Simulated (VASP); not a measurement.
Input of a VASP 6.6.1 run:

INCAR

```
SYSTEM = In16CO24
  PREC = Accurate
  ENCUT = 1000
  EDIFF = 1E-6
  ISMEAR = -1
  SIGMA = 0.01
  LREAL = Auto
  LASPH = .True.
  NELM = 120
  ALGO = Normal
  ISIF = 2
  LWAVE = .False.
  LCHARG = .True.
  GGA = PE
  LELF = .True.
  LVHAR = .True.
  NBANDS = 204
  GGA_COMPAT = .False.
```

File KPOINTS:

```
regular mesh
0
Gamma
  1 1 1
  0 0 0
```

Contents of POSCAR:

```
In16CO24
1.0
   -5.1442825100      5.1442825100      5.1442825100
    5.1442825100     -5.1442825100      5.1442825100
    5.1442825100      5.1442825100     -5.1442825100
In O C
16 24 1
Direct
    0.2717038765      0.5308368066      0.7486733072
    0.7222940211      0.4705083742      0.2583354428
    0.0076647229      0.5022694603      0.0077988524
    0.0052199699      0.0056816475      0.5032412188
    0.7542217972      0.2837804878      0.5430967282
    0.2264946565      0.7024942726      0.4631089944
    0.8243631627      0.0614828209      0.7812313947
    0.2164022870      0.9548152712      0.2501800781
    0.5393708442      0.7534908887      0.2748604878
    0.7691877327      0.8031522359      0.0500849243
    0.5008005480     -0.0019962939      0.0128050899
    0.4473057216      0.4262625538      0.4329501725
    0.2617368889      0.2174980666      0.9659432565
    0.4668513044      0.2121108236      0.7187591258
    0.9641598202      0.2527161946      0.2298668469
    0.0261049038      0.7478404408      0.7817314644
    0.5044550907      0.7252228066      0.5134199949
    0.7597935169      0.5376041255      0.5337119403
    0.5155691770      0.2308979916      0.9740689766
    0.7801752707      0.7327013034      0.2681784092
    0.2259417125      0.4478291182      0.4705074994
    0.2754191663      0.0081792747      0.0541491451
    0.4603999674      0.4683231326      0.2177973309
    0.9520663942      0.7217833571      0.9920907318
    0.7353148846      0.2287155687      0.2864444161
    0.9595390592      0.5013984934      0.2341631700
    0.2297747057      0.9504848325      0.5064571191
    0.0675742437      0.2838836120      0.0292916456
    0.0345346508      0.4907279091      0.7691671273
    0.7372386708      1.0168543407      0.9880332175
    0.2787856221      0.7330339056      0.2359206551
    1.0197575638      0.9681750546      0.7334952916
    0.7381897267      0.2660880302      0.7839234125
    0.2629373479      0.7701416072      0.7316262263
    0.2606657969      0.2865347106      0.7397183169
    0.4964247191      0.7463791097      0.0201003735
    0.0245033199      0.0522239009      0.2837502601
    0.7640413396      0.0311409802      0.5012169326
    0.5999543171      0.6650936245      0.7346843788
    0.4656898208      0.2153927196      0.4727277313
    0.6320500466      0.7801330880      0.6764575999
```

Potentials or basis: VASP PAW PBE potentials, release 64 (In_d, O_h, C_h).

Run with:

```console
$ cat potpaw_PBE.64/In_d/POTCAR potpaw_PBE.64/O_h/POTCAR potpaw_PBE.64/C_h/POTCAR > POTCAR
$ mpirun -np 1 vasp_gam > vasp.out
```

**Question.** Estimate the pressure.

**Answer.** 7.5 GPa.

**Question.** Estimate the largest force.

**Answer.** 0.044 eV/Å.

**Question.** Estimate the band gap on the k mesh.

**Answer.** 2.28 eV.

Forces in eV/Å, atoms in the order of the input:
```
In   0.002  0.009  0.005
In  -0.009 -0.001  0.009
In   0.000  0.011  0.004
In   0.007  0.005  0.007
In   0.005 -0.006  0.020
In  -0.009  0.007  0.005
In  -0.015 -0.003 -0.042
In   0.006  0.004 -0.022
In   0.012  0.003 -0.010
In  -0.012 -0.006 -0.011
In  -0.013  0.025 -0.004
In  -0.015 -0.007  0.008
In  -0.019 -0.004  0.002
In   0.010 -0.007 -0.002
In   0.001  0.004  0.003
In   0.001  0.003  0.002
O    0.003 -0.035  0.010
O    0.020 -0.005 -0.004
O    0.006  0.009  0.012
O   -0.011  0.006 -0.003
O    0.003  0.005  0.004
O    0.003 -0.005  0.003
O    0.009 -0.017  0.009
O   -0.010 -0.009 -0.007
O   -0.001 -0.003 -0.004
O   -0.007 -0.015 -0.002
O    0.002 -0.008 -0.001
O    0.019  0.019  0.009
O    0.005 -0.001 -0.010
O   -0.033 -0.025 -0.001
O   -0.003  0.012  0.001
O   -0.005 -0.006 -0.010
O    0.002  0.001 -0.001
O    0.013  0.002  0.010
O    0.004 -0.008 -0.006
O   -0.003 -0.010 -0.001
O    0.014  0.013  0.022
O    0.005 -0.002 -0.002
O    0.012  0.009  0.001
O   -0.007  0.012 -0.007
C    0.010  0.024  0.003
```

Caveat: the k points lie up to 0.86 Å⁻¹ apart; spin-orbit coupling is left out, which moves the levels of the heavy elements.

Run time: the PBE single point behind this (41 atoms in its input) took 15 min of wall time on one MPI rank of Intel Xeon Platinum 8259CL (Skylake/Cascade Lake). The host was shared, so the time is rough.
